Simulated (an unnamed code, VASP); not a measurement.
## BaAl2Os: VASP beside the unnamed code

```
Ba Al Os
1.0
     1.86820    1.07860    6.57405
    -1.86820    1.07860    6.57405
     0.00000   -2.15721    6.57405
Ba Al Os
1 2 1
Direct
  0.00000 0.00000 0.00000
  0.22200 0.22200 0.22200
  0.77800 0.77800 0.77800
  0.50000 0.50000 0.50000
```

Alike in both runs: task relaxation of cell and atoms; functional PBE; k mesh 6 × 6 × 6; occupations gaussian, width 0.1 eV; no spin polarisation.

|  | VASP | unnamed code |
| --- | --- | --- |
| version | VASP 6.6.1 | unnamed code |
| potentials or method | VASP PAW PBE potentials, release 64 (Ba_sv, Al, Os) | scalar-relativistic, plane waves, PAW |
| plane-wave cutoff (eV) | 600 | 420 |
| valence electrons in the cell | 24 | 32 |

```tsv
	VASP	unnamed code	unnamed code less VASP
gap on the k mesh at the Fermi level, each at its own relaxed structure (eV)	none	none	-
relaxed volume (Å³/atom)	24.80	24.64	-0.156
relaxed length of the cell vector where the two differ most in proportion (Å)	6.555	6.535	-0.0201
```

A gap of «none» marks a metal or a gap that the smearing closes. VASP's potentials hold 24 valence electrons a cell and the unnamed code's 32, so a difference there can come from the potentials and not from the codes.

Neither program's run includes spin-orbit coupling. Noted on VASP's run: the volume moved by over 15 %.

Time and hardware:

- unnamed code: 45 s of wall time on 1 thread of an Arm Neoverse V1, started by `dft run input.yaml --threads 1 --pin off --max-ram 2560MiB --backend cpu --events-out ev --progress --plain --runs-dir out`.

Each time is that of a single run on a host shared with other jobs, which can slow it. The unnamed code's time covers its whole relaxation, of 10 steps. The unnamed code was a development build.
